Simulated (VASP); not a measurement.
BN: single point with LDA

The system is BN.

```xyz
4
Lattice="2.5227 0.0000 0.0000 -1.2613 2.1847 0.0000 0.0000 0.0000 4.1743" Properties=species:S:1:pos:R:3 pbc="T T T"
B     0.0000    1.4565   -0.0795
B     1.2613    0.7282    2.0077
N     0.0000    1.4565    1.6407
N     1.2613    0.7282    3.7279
```

This cell differs from its parent crystal: atoms moved along the polar distortion.

```yaml
Program: VASP 6.6.1
Task: single point
Functional: LDA
Potentials_or_basis: VASP PAW LDA potentials, release 64 (B, N)
Cutoff: 600 eV
k_mesh: 12 × 12 × 6
Occupations: gaussian, width 0.01 eV
Spin: no spin polarisation
```

```yaml
Pressure: 8.5 GPa
Largest_force: 2.516 eV/Å
Band_gap_on_the_k_mesh: 5.00 eV (least direct gap 6.77 eV)
```

Forces on the atoms (eV/Å):
```
B    0.000  0.000  2.516
B    0.000  0.000  2.516
N    0.000  0.000 -2.516
N    0.000  0.000 -2.516
```

Stress tensor (GPa, compression positive):
```
 6.35  0.00  0.00
 0.00  6.35  0.00
 0.00  0.00 12.89
```

Levels at points of the mesh, in eV from the valence-band top:
```tsv
k point	band 5	band 6	band 7	band 8	band 9	band 10	band 11	band 12
(0.00, 0.00, 0.00)	-3.58	-1.77	-1.77	0.00	6.77	7.69	7.69	8.95
(0.50, 0.00, 0.00)	-7.49	-6.58	-4.49	-4.14	5.65	6.92	10.55	11.75
(0.00, 0.00, 0.50)	-2.75	-2.75	-2.75	-2.75	8.54	8.54	8.95	8.95
(0.50, 0.00, 0.50)	-5.50	-5.50	-3.73	-3.73	5.09	5.09	8.40	8.40
```

Run time: 48 s on 1 thread of Intel Xeon 8259CL (shared host), peak memory 0.14 GiB.

Caveat: the cell differs from its parent crystal (atoms moved along the polar distortion); the stress differs along the axes, from 6 to 13 GPa; forces of over 1 eV/Å act on the atoms, so gaps and moduli don't describe the material at rest. A k mesh can miss the band edges.
